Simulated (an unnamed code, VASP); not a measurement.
## Two plane-wave programs on P

```
P
1.0
     0.00000   -4.81452    0.00000
    -4.81452    0.00000    0.00000
     0.00000    0.00000   -4.81474
P
8
Cartesian
  -2.4073 -2.4073 -2.2824
  -2.4073 -2.4073 0.0000
  -2.4073 0.0000 -2.4074
  -2.4073 0.0000 0.0000
  0.0000 -2.4073 -2.4074
  0.0000 -2.4073 0.0000
  0.0000 0.0000 -2.4074
  0.0000 0.0000 0.0000
```

Alike in both runs: task single point; functional PBE; dispersion D3(BJ); k mesh 12 × 12 × 12; occupations gaussian, width 0.15 eV; no spin polarisation.

|  | VASP | unnamed code |
| --- | --- | --- |
| version | VASP 6.6.1 | unnamed code |
| potentials or method | VASP PAW PBE potentials, release 64 (P) | scalar-relativistic, plane waves, PAW |
| plane-wave cutoff (eV) | 520 | 420 |
| valence electrons in the cell | 40 | 40 |

The unnamed code gave:

```
gap on the k mesh at the Fermi level (eV)                     : none
pressure (GPa)                                                : 0.3
traceless stress, the component that is largest in VASP (GPa) : 0.39
rms of the force components (eV/Å)                            : 0.146
```

Q: Which values does VASP return?

A: gap on the k mesh at the Fermi level (eV): none; pressure (GPa): 0.0; traceless stress, the component that is largest in VASP (GPa): 0.38; rms of the force components (eV/Å): 0.143.

Atom by atom the forces differ by 0.006 eV/Å (rms over components). A gap of «none» marks a metal or a gap that the smearing closes.

Run times:

- unnamed code: 32 s of wall time on 1 thread of an Intel Xeon Platinum 8488C (Sapphire Rapids), started by `dft run input.yaml --threads 1 --pin off --max-ram 2560MiB --backend cpu --events-out ev --progress --plain --runs-dir out`.

Each run was timed once on a shared host, so it is rough. A run may also have computed things that aren't shown. The unnamed code was a development build. These times show the scale of the cost.
